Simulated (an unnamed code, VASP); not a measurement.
## RbNa3Te2: VASP beside the unnamed code

```
CELL_PARAMETERS angstrom
5.25533 0.00000 0.00000
-2.62766 4.55125 0.00000
0.00000 0.00000 8.62709
ATOMIC_POSITIONS crystal
Rb 0.00000 0.00000 0.00000
Na 0.33333 0.66667 0.34062
Na 0.66667 0.33333 0.65938
Na 0.00000 0.00000 0.50000
Te 0.33333 0.66667 0.71581
Te 0.66667 0.33333 0.28419
```

Change from the starting cell: species swapped into the InSn2Te3 type (P-3m1, No. 164).

Alike in both runs: functional PBE; k mesh 6 × 6 × 4; occupations gaussian, width 0.02 eV; no spin polarisation.

The unnamed code relaxed the structure, and its values are those at the end. VASP's run is a single point on that final structure, the one shown.

|  | VASP | unnamed code |
| --- | --- | --- |
| version | VASP 6.6.1 | unnamed code |
| potentials or method | VASP PAW PBE potentials, release 64 (Rb_sv, Na_pv, Te) | scalar-relativistic, plane waves, PAW |
| plane-wave cutoff (eV) | 520 | 420 |
| valence electrons in the cell | 42 | 68 |

|  | VASP | unnamed code | unnamed code less VASP |
| --- | --- | --- | --- |
| gap on the k mesh at the Fermi level (eV) | 1.69 | 1.69 | +0.003 |
| least direct gap on the mesh (eV) | 1.69 | 1.69 | +0.003 |
| pressure (GPa) | 0.0 | 0.0 | -0.03 |

The functional is the same, so the differences come from potentials, cutoffs and numerics. VASP's potentials hold 42 valence electrons a cell and the unnamed code's 68, so a difference there can come from the potentials and not from the codes.

Spin-orbit coupling is off throughout.

Cost of the runs:

|  | VASP | unnamed code |
| --- | --- | --- |
| wall time | not given | 49 s |
| run on | 1 core | 1 thread |
| processor | Intel Xeon 8259CL | Intel Xeon Platinum 8259CL (Skylake/Cascade Lake) |
| launch command | `mpirun -np 1 vasp_std > vasp.out` | `dft run input.yaml --threads 1 --pin off --max-ram 2560MiB --backend cpu --events-out ev --progress --plain --runs-dir out` |

Each run was timed once on a shared host, so it is rough. The unnamed code's time covers its whole relaxation, of 4 steps. The unnamed code was a development build.
